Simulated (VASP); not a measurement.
GeW (CsCl type), 2 atoms in the cell. Symmetry: Pm-3m, No. 221, cubic system. The conventional cell has a = 2.715 Å, b = 2.715 Å, c = 2.715 Å, α = 90.00°, β = 90.00°, γ = 90.00°. Within 3.1 Å of W (site symmetry m-3m) lie 8 Ge at 2.35 Å and 6 W at 2.72 Å. Within 3.1 Å of Ge (site symmetry m-3m) lie 8 W at 2.35 Å and 6 Ge at 2.72 Å. 

```yaml
Program: VASP 6.6.1
Task: single point
Functional: PBE
Potentials_or_basis: VASP PAW PBE potentials, release 64 (W_sv, Ge_d)
Cutoff: 500 eV
k_mesh: 14 × 14 × 14
Occupations: fermi-dirac, width 0.05 eV
Spin: no spin polarisation
Dipole_correction: no
Further_INCAR_settings: ALGO = Normal; EDIFF = 1e-06; NBANDS = 21
```

Potentials or basis: VASP PAW PBE potentials, release 64 (W_sv, Ge_d).

Command:

```console
$ cat potpaw_PBE.64/W_sv/POTCAR potpaw_PBE.64/Ge_d/POTCAR > POTCAR
$ mpirun -np 1 vasp_std > vasp.out
```

Hardware: 1 thread of Intel(R) Xeon(R) Processor (Emerald Rapids) (shared host).

Problem. How long does it take, and how much memory?

Solution. It took 22 s on 1 thread of Intel(R) Xeon(R) Processor (Emerald Rapids), on a shared host, peak memory 0.16 GiB. Counts: scf iterations 12, k points 120.
